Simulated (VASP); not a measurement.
# Li8Nb8HO23 (a cell with a defect) in VASP: single point with HSE06

Aim: the single point of Li8Nb8HO23 (a cell with a defect) with HSE06.

Program: VASP 6.6.1. These are calculated values, not measurements. Logs are shortened: lines on timing, memory, paths and dates and some standing lists are left out, and cuts for length are marked.

## Step 1: The cell of the first run

The cell holds a defect, 40 atoms: a = 5.550 Å, b = 11.101 Å, c = 11.101 Å, α = 55.75°, β = 55.75°, γ = 55.75°.

## Step 2: Single point, HSE06

Contents of POSCAR:

```
Li8Nb8HO23
1.0
    2.5949501352      1.4981951591      4.6722232478
   -5.1899002704      2.9963903182      9.3444464955
    0.0000000000     -5.9927806363      9.3444464955
Li Nb O H
8 8 23 1
Direct
    0.7323786385      0.3444645952      0.3557022706
    0.2087721556      0.1223378197      0.1077911191
    0.7129186195      0.3596853231      0.8634274884
    0.2265541272      0.1066222022      0.6065033415
    0.7333828430      0.8609311914      0.3651728831
    0.2258993689      0.6052087361      0.1115635987
    0.7277484410      0.8549585352      0.8540181016
    0.2066376061      0.6127375640      0.6141811492
    0.9864340907      0.5008420010      0.5011937796
    0.4985440512      0.2481105639      0.2505210322
    1.0001142589      0.4969749260      1.0011318243
    0.5012627279      0.2510674242      0.7458819746
    1.0043156238      0.9953091540      0.5003478715
    0.5103078129      0.7734270139      0.2353589402
    1.0171653976      1.0038455424      0.9908656133
    0.5012945021      0.7471643445      0.7507091154
    0.2847830903      0.3262180079      0.4406829596
    0.6452092950      0.4403211038      0.1400841652
    0.8920782228      0.1361759564      0.3222400619
    0.3905208357      0.0683059005      0.3918173137
    0.7812238422      0.1916884844      0.0721851212
    0.1424602564      0.3857211422      0.1951944482
    0.2805828771      0.3208793738      0.9414118893
    0.6347462610      0.4446581048      0.6392194128
    0.8920768228      0.1393743523      0.8187282624
    0.3877915318      0.0694625340      0.8895209207
    0.7799441757      0.1916404055      0.5713273268
    0.1503544756      0.3907823754      0.6868230892
    0.2773802342      0.8141850677      0.4463764258
    0.6352883336      0.9498437550      0.1378711506
    0.8902855037      0.6389461844      0.3194507170
    0.7693321627      0.6892655259      0.0789994937
    0.1409746303      0.8846144998      0.1965628810
    0.2733460838      0.8210020238      0.9444284513
    0.6451914688      0.9416321505      0.6404161361
    0.8858617333      0.6395165037      0.8234677085
    0.3879793102      0.5697418816      0.8906613670
    0.7887916697      0.6897443581      0.5710866404
    0.1467011848      0.8859712160      0.6937510160
    0.3797215279      0.5804426399      0.3869842899
```

Contents of INCAR.step1:

```
PREC = Accurate
ENCUT = 520
EDIFF = 1E-5
ISMEAR = -1
SIGMA = 0.01
LREAL = Auto
LASPH = T
NELM = 60
ALGO = Normal
ISIF = 2
LWAVE = T
NBANDS = 160
GGA = PE
NELECT = 266.0
```

Contents of INCAR.step2:

```
PREC = Accurate
ENCUT = 520
EDIFF = 1E-6
ISMEAR = -1
SIGMA = 0.01
LREAL = Auto
LASPH = T
NELM = 60
ALGO = Normal
ISIF = 2
LWAVE = F
LCHARG = T
GGA = PE
LHFCALC = T
HFSCREEN = 0.2079
PRECFOCK = Fast
LELF = T
LVHAR = T
NBANDS = 160
ISTART = 1
NELECT = 266.0
```

Contents of KPOINTS:

```
Automatic mesh
0
Gamma
  1 1 1
  0.25 0.25 0.25
```

Potentials or basis: VASP PAW PBE potentials, release 64 (Li_sv, Nb_sv, O, H).

Command:

```
$ cat potpaw_PBE.64/Li_sv/POTCAR potpaw_PBE.64/Nb_sv/POTCAR potpaw_PBE.64/O/POTCAR potpaw_PBE.64/H/POTCAR > POTCAR
$ cp INCAR.step1 INCAR
$ mpirun -np 1 vasp_std > vasp.out
$ cp INCAR.step2 INCAR
$ mpirun -np 1 vasp_std > vasp.out
```

OUTCAR:

```text
PREC = Accurate
   ENCUT = 520
   EDIFF = 1E-6
   ISMEAR = -1
   LREAL = Auto
   LASPH = T
   NELM = 60
   ISIF = 2
   GGA = PE
   LHFCALC = T
   HFSCREEN = 0.2079
   PRECFOCK = Fast
   ISTART = 1
   NELECT = 266.0

 ion  position               nearest neighbor table
   1  0.732  0.344  0.356-  22 2.06  27 2.08  19 2.14  17 2.19  18 2.23
   2  0.209  0.122  0.108-  23 2.00  19 2.04  30 2.11  21 2.24
   3  0.713  0.360  0.863-  37 2.06  21 2.08  28 2.16  23 2.26
   4  0.227  0.107  0.607-  35 2.08  25 2.10  17 2.15  20 2.23  39 2.28
   5  0.733  0.861  0.365-  33 2.01  38 2.04  20 2.05
   6  0.226  0.605  0.112-  18 2.06  31 2.07  34 2.10  37 2.28
   7  0.728  0.855  0.854-  39 2.06  26 2.13  32 2.16  36 2.20  35 2.22
   8  0.207  0.613  0.614-  29 2.03  36 2.04  24 2.09  38 2.21  28 2.27
   9  0.986  0.501  0.501-  24 1.86  31 1.87  17 1.88  38 2.12  28 2.14
  10  0.499  0.248  0.251-  22 1.88  21 1.89  20 1.89  18 2.15  17 2.17  19 2.18
  11  0.000  0.497  0.001-  18 1.88  23 1.89  36 1.89  22 2.15  37 2.16  32 2.17
  12  0.501  0.251  0.746-  27 1.87  28 1.88  26 1.92  24 2.12  23 2.16  25 2.17
  13  0.004  0.995  0.500-  35 1.88  19 1.88  29 1.90  39 2.15  20 2.16  27 2.17
  14  0.510  0.773  0.235-  32 1.86  33 1.86  30 1.95  29 2.12  31 2.16
  15  0.017  0.004  0.991-  25 1.87  34 1.87  30 1.99  26 2.05  21 2.14  33 2.19
  16  0.501  0.747  0.751-  39 1.88  37 1.88  38 1.91  36 2.15  34 2.16  35 2.16
  17  0.285  0.326  0.441-   9 1.88   4 2.15  10 2.17   1 2.19
  18  0.645  0.440  0.140-  11 1.88   6 2.06  10 2.15   1 2.23
  19  0.892  0.136  0.322-  13 1.88   2 2.04   1 2.14  10 2.18
  20  0.391  0.068  0.392-  10 1.89   5 2.05  13 2.16   4 2.23
  21  0.781  0.192  0.072-  10 1.89   3 2.08  15 2.14   2 2.24
  22  0.142  0.386  0.195-  10 1.88   1 2.06  11 2.15
  23  0.281  0.321  0.941-  11 1.89   2 2.00  12 2.16   3 2.26
  24  0.635  0.445  0.639-   9 1.86   8 2.09  12 2.12
  25  0.892  0.139  0.819-  15 1.87   4 2.10  12 2.17
  26  0.388  0.069  0.890-  12 1.92  15 2.05   7 2.13
  27  0.780  0.192  0.571-  12 1.87   1 2.08  13 2.17
  28  0.150  0.391  0.687-  12 1.88   9 2.14   3 2.16   8 2.27
  29  0.277  0.814  0.446-  13 1.90   8 2.03  14 2.12
  30  0.635  0.950  0.138-  14 1.95  15 1.99   2 2.11
  31  0.890  0.639  0.319-   9 1.87   6 2.07  14 2.16
  32  0.769  0.689  0.079-  14 1.86   7 2.16  11 2.17
  33  0.141  0.885  0.197-  14 1.86   5 2.01  15 2.19
  34  0.273  0.821  0.944-  15 1.87   6 2.10  16 2.16
  35  0.645  0.942  0.640-  13 1.88   4 2.08  16 2.16   7 2.22
  36  0.886  0.640  0.823-  11 1.89   8 2.04  16 2.15   7 2.20
  37  0.388  0.570  0.891-  16 1.88   3 2.06  11 2.16   6 2.28
  38  0.789  0.690  0.571-  16 1.91   5 2.04   9 2.12   8 2.21
  39  0.147  0.886  0.694-  16 1.88   7 2.06  13 2.15   4 2.28
  40  0.380  0.580  0.387-

  LATTYP: Found a base centered monoclinic cell.
 ALAT       =    15.1977748150
 B/A-ratio  =     0.6829815988
 C/A-ratio  =     0.3652177897
 COS(beta)  =    -0.0918250334

  Lattice vectors:

 A1 = (   7.7848504056,  -1.4981951591,  -4.6722232477)
 A2 = (   2.5949501352,   7.4909757954,  -4.6722232477)
 A3 = (   2.5949501352,   1.4981951591,   4.6722232478)

Analysis of symmetry for initial positions (statically):
=====================================================================
 Subroutine PRICEL returns:
 Original cell was already a primitive cell.

 Routine SETGRP: Setting up the symmetry group for a
 base centered monoclinic supercell.

 Subroutine GETGRP returns: Found  1 space group operations
 (whereof  1 operations were pure point group operations)
 out of a pool of  4 trial point group operations.

The static configuration has the point symmetry C_1 .

Analysis of symmetry for dynamics (positions and initial velocities):
=====================================================================
 Subroutine PRICEL returns:
 Original cell was already a primitive cell.

 Routine SETGRP: Setting up the symmetry group for a
 base centered monoclinic supercell.

 Subroutine GETGRP returns: Found  1 space group operations
 (whereof  1 operations were pure point group operations)
 out of a pool of  4 trial point group operations.

The dynamic configuration has the point symmetry C_1 .

 Subroutine INISYM returns: Found  1 space group operations
 (whereof  1 operations are pure point group operations),
 and found     1 'primitive' translations

----------------------------------------------------------------------------------------

                                     Primitive cell

  volume of cell :     435.9455

  direct lattice vectors                    reciprocal lattice vectors
     2.594950135  1.498195159  4.672223248     0.192681930  0.111244964  0.071343623
    -5.189900270  2.996390318  9.344446495    -0.096340965  0.055622482  0.035671811
     0.000000000 -5.992780636  9.344446495    -0.000000000 -0.111244964  0.035671811

  length of vectors
     5.550497727 11.100995454 11.100995454     0.233648626  0.116824313  0.116824313

  position of ions in fractional coordinates (direct lattice)
     0.732378639  0.344464595  0.355702271
     0.208772156  0.122337820  0.107791119
     0.712918620  0.359685323  0.863427488
     0.226554127  0.106622202  0.606503342
     0.733382843  0.860931191  0.365172883
     0.225899369  0.605208736  0.111563599
[... 32 lines left out ...]
     0.146701185  0.885971216  0.693751016
     0.379721528  0.580442640  0.386984290

  ion indices of the primitive-cell ions
   primitive index   ion index
                 1           1
                 2           2
                 3           3
                 4           4
                 5           5
                 6           6
[... 32 lines left out ...]
                39          39
                40          40

----------------------------------------------------------------------------------------

 KPOINTS: Automatic mesh

Automatic generation of k-mesh.
 Grid dimensions read from file:
 generate k-points for:    1    1    1

 Generating k-lattice:

  Cartesian coordinates                     Fractional coordinates (reciprocal lattice)
     0.192681930  0.111244964  0.071343623     1.000000000  0.000000000  0.000000000
    -0.096340965  0.055622482  0.035671811     0.000000000  1.000000000  0.000000000
    -0.000000000 -0.111244964  0.035671811     0.000000000  0.000000000  1.000000000

  Length of vectors
     0.233648626  0.116824313  0.116824313

  Shift w.r.t. Gamma in fractional coordinates (k-lattice)
     0.250000000  0.250000000  0.250000000

 Subroutine IBZKPT returns following result:
 ===========================================

 Found      1 irreducible k-points:

 Following reciprocal coordinates:
            Coordinates               Weight
  0.250000  0.250000  0.250000      2.000000
   k-points           NKPTS =      1   k-points in BZ     NKDIM =      2   number of bands    NBANDS=    160
   number of dos      NEDOS =    301   number of ions     NIONS =     40
   total plane-waves  NPLWV = 296352
   dimension x,y,z NGX =    42 NGY =   84 NGZ =   84
   dimension x,y,z NGXF=    84 NGYF=  168 NGZF=  168
   ions per type =               8   8  23   1
   NGX,Y,Z   is equivalent  to a cutoff of  12.58, 12.58, 12.58 a.u.
   NGXF,Y,Z  is equivalent  to a cutoff of  25.16, 25.16, 25.16 a.u.
 SYSTEM =  unknown system
   PREC   = accura    normal or accurate (medium, high low for compatibility)
   ISTART =      1    job   : 0-new  1-cont  2-samecut
   ICHARG =      0    charge: 1-file 2-atom 10-const
   ISPIN  =      1    spin polarized calculation?
   LNONCOLLINEAR =      F non collinear calculations
   LSORBIT =      F    spin-orbit coupling
   LASPH  =      T    aspherical Exc in radial PAW
   ENCUT  =  520.0 eV  38.22 Ry    6.18 a.u.  10.32 20.64 20.64*2*pi/ulx,y,z
   NELM   =     60;   NELMIN=  2; NELMDL=  0     # of ELM steps
   EDIFF  = 0.1E-05   stopping-criterion for ELM
   LREAL  =      T    real-space projection
   EDIFFG = 0.1E-04   stopping-criterion for IOM
   NSW    =      0    number of steps for IOM
   IBRION =     -1    ionic relax: 0-MD 1-quasi-New 2-CG
   NFREE  =      0    steps in history (QN), initial steepest desc. (CG)
   ISIF   =      2    stress and relaxation
   ISYM   =      3    0-nonsym 1-usesym 2-fastsym
   POTIM  = 0.5000    time-step for ionic-motion
   TEBEG  =    0.0;   TEEND  =   0.0 temperature during run
   PSTRESS=    0.0 pullay stress
   NELECT =     266.0000    total number of electrons
   NUPDOWN=      -1.0000    fix difference up-down
   EMIN   =  10.00;   EMAX   =-10.00  energy-range for DOS
   EFERMI =   0.00;   METHOD = LEGACY
   ISMEAR =    -1;   SIGMA  =   0.01  broadening in eV -4-tet -1-fermi 0-gaus
   EFERMI_NEDOS =   21; number of points for ismear=-14 and -15
   IALGO  =     38    algorithm
   IMIX   =      1    mixing-type and parameters
     AMIX     =   0.40;   BMIX     =  1.00
     AMIX_MAG =   1.60;   BMIX_MAG =  1.00
  volume/ion in A,a.u.               =      10.90        73.55
  Fermi-wavevector in a.u.,A,eV,Ry     =   1.388539  2.623958 26.232570  1.928040
  Thomas-Fermi vector in A             =   2.512655
   LORBIT       =      0    0 simple, 1 ext, 2 COOP (PROOUT), +10 PAW based schemes
   GGA     = PE    functional components
   LHFCALC =     T    Hartree Fock is set to
   PRECFOCK=fast      Normal, Fast or Accurate (Low or Medium for compatibility)
   ENCUT4O =  -1.0   cutoff for four orbital integrals eV
   NKREDX  =     1    reduce k-point grid by
   NKREDY  =     1    reduce k-point grid by
   NKREDZ  =     1    reduce k-point grid by
   AEXX    =    0.2500 exact exchange contribution
   HFSCREEN=    0.2079 screening length (either q_TF or 0.3 A-1)
   HFSCREENC=   0.2079 screening length for correlation (either q_TF or 0.3 A-1)
   ENCUTFOCK=  -1.0 apply spherical cutoff to Coloumb kernel
   IVDW    =     0    specifies the selected vdW correction
   LEPSILON=     F    determine dielectric tensor
   LRPA    =     F    only Hartree local field effects (RPA)
 non-spin polarized calculation
  energy-cutoff  :      520.00
  volume of cell :      435.95
 maximum number of plane-waves:     11741
 NGX is ok and might be reduce to    42
  NGX = 24; NGY = 48; NGZ = 48

 number of electron     266.0000003 magnetization

 Free energy of the ion-electron system (eV)
  ---------------------------------------------------
  ext. energy  EPLUGINS =         0.00000000
  ---------------------------------------------------
  free energy    TOTEN  =      -385.40014594 eV

  energy without entropy =     -385.40014594  energy(sigma->0) =     -385.40014594

 E-fermi :   2.6095     XC(G=0):  -8.6855

 val. band max:        2.3652348107   @ k =   0.2500   0.2500   0.2500
 cond. band min:       7.0413205823   @ k =   0.2500   0.2500   0.2500
 fundamental gap:      4.6760857715
 Fermi energy:         2.6094937276

 k-point     1 :       0.2500    0.2500    0.2500
  band No.  band energies     occupation
      1     -55.6135      2.00000
      2     -55.5546      2.00000
      3     -55.5017      2.00000
      4     -55.4558      2.00000
      5     -55.4530      2.00000
      6     -55.4374      2.00000
[... 137 lines left out ...]
    144       8.0666      0.00000
    145       8.1920      0.00000
 [bands above 145 left out]

------------------------ aborting loop because EDIFF is reached ----------------------------------------

  FORCE on cell =-STRESS in cart. coord.  units (eV):
  Direction    XX          YY          ZZ          XY          YZ          ZX
  --------------------------------------------------------------------------------------
  -------------------------------------------------------------------------------------
  Total      -29.3271531    -28.7870902    -28.6237004     -0.6201882      0.7986852      0.4716974
  in kB     -107.7825006   -105.7976735   -105.1971866     -2.2793018      2.9353099      1.7335720
  external PRESSURE =    -106.2591202 kB  Pullay stress =       0.0000000 kB

 VOLUME and BASIS-vectors are now :
 -----------------------------------------------------------------------------
  energy-cutoff  :      520.00
  volume of cell :      435.95
      direct lattice vectors                 reciprocal lattice vectors
     2.594950135  1.498195159  4.672223248     0.192681930  0.111244964  0.071343623
    -5.189900270  2.996390318  9.344446495    -0.096340965  0.055622482  0.035671811
     0.000000000 -5.992780636  9.344446495    -0.000000000 -0.111244964  0.035671811

 POSITION                                       TOTAL-FORCE (eV/Angst)
 -----------------------------------------------------------------------------------
      0.11275     -0.00225      9.96451         0.055021      0.008382     -0.030806
     -0.09317      0.03338      3.12586        -0.001244      0.005843     -0.002427
     -0.01674     -3.02848     14.76023        -0.002521     -0.008281     -0.006338
      0.03454     -2.97574      7.72227         0.008934     -0.003356     -0.012878
     -2.56506      1.49004     14.88379        -0.000858      0.010044      0.002929
     -2.55478      1.48331      7.75329        -0.002544      0.004654     -0.007449
[... 32 lines left out ...]
     -4.21742     -1.28300     15.44705         0.402478      0.121284      0.091205
     -2.02708     -0.01098     10.81421        -0.043362      0.041575      0.013045
 -----------------------------------------------------------------------------------
    total drift:                                0.002089     -0.000133     -0.023930

  FREE ENERGIE OF THE ION-ELECTRON SYSTEM (eV)
  ---------------------------------------------------
  free  energy   TOTEN  =      -385.4001459447 eV

  energy  without entropy=     -385.4001459446  energy(sigma->0) =     -385.40014594
```

Wall time 60 min (1 thread of Oxide Virtual Turin-like, shared host); peak memory 0.87 GiB.

Results:

- Free energy: -385.4001 eV
- Largest force: 0.509 eV/Å

Forces on the atoms (eV/Å):
```
Li   0.055  0.008 -0.031
Li  -0.001  0.006 -0.002
Li  -0.003 -0.008 -0.006
Li   0.009 -0.003 -0.013
Li  -0.001  0.010  0.003
Li  -0.003  0.005 -0.007
Li   0.008  0.010 -0.011
Li  -0.019 -0.034  0.014
Nb  -0.074 -0.168 -0.383
Nb   0.014  0.030 -0.290
Nb  -0.003  0.012 -0.265
Nb   0.005  0.053 -0.266
Nb  -0.032 -0.040 -0.260
Nb  -0.164  0.382 -0.110
Nb   0.030  0.152 -0.253
Nb  -0.048 -0.059 -0.243
O   -0.414  0.078  0.076
O    0.304  0.280  0.095
O    0.101 -0.401  0.109
O   -0.306  0.287  0.093
O   -0.105 -0.378  0.093
O    0.394  0.115  0.093
O   -0.400  0.092  0.094
O    0.313  0.341  0.077
O    0.141 -0.416  0.143
O   -0.312  0.185 -0.003
O   -0.142 -0.401  0.129
O    0.378  0.105  0.096
O   -0.378  0.188  0.103
O    0.314  0.003 -0.153
O    0.093 -0.436  0.117
O   -0.181 -0.340  0.200
O    0.414  0.191  0.227
O   -0.414  0.147  0.141
O    0.312  0.290  0.089
O    0.104 -0.391  0.077
O   -0.289  0.301  0.093
O   -0.061 -0.358  0.029
O    0.402  0.121  0.091
H   -0.043  0.042  0.013
```

Levels at points of the mesh, in eV from the Fermi level:
```
           k point  band 129  band 130  band 131  band 132  band 133  band 134  band 135  band 136  band 137  band 138
(0.25, 0.25, 0.25)     -0.77     -0.70     -0.62     -0.56     -0.24      4.43      4.53      4.70      4.75      4.80
```

Caveat: the k points lie up to 1.14 Å⁻¹ apart, too coarse for converged energies, forces and pressures; the cell carries a net charge on a neutralising background, which shifts energy and pressure; the cell is charged against a uniform background, so pressure and absolute levels hang on convention; the cutoff is under 1.25 times the usual one of these potentials, so pressure, stress and relaxed cells hold a basis-set (Pulay) error; the PAW data sets were made with another functional, which shifts forces and pressure a little.
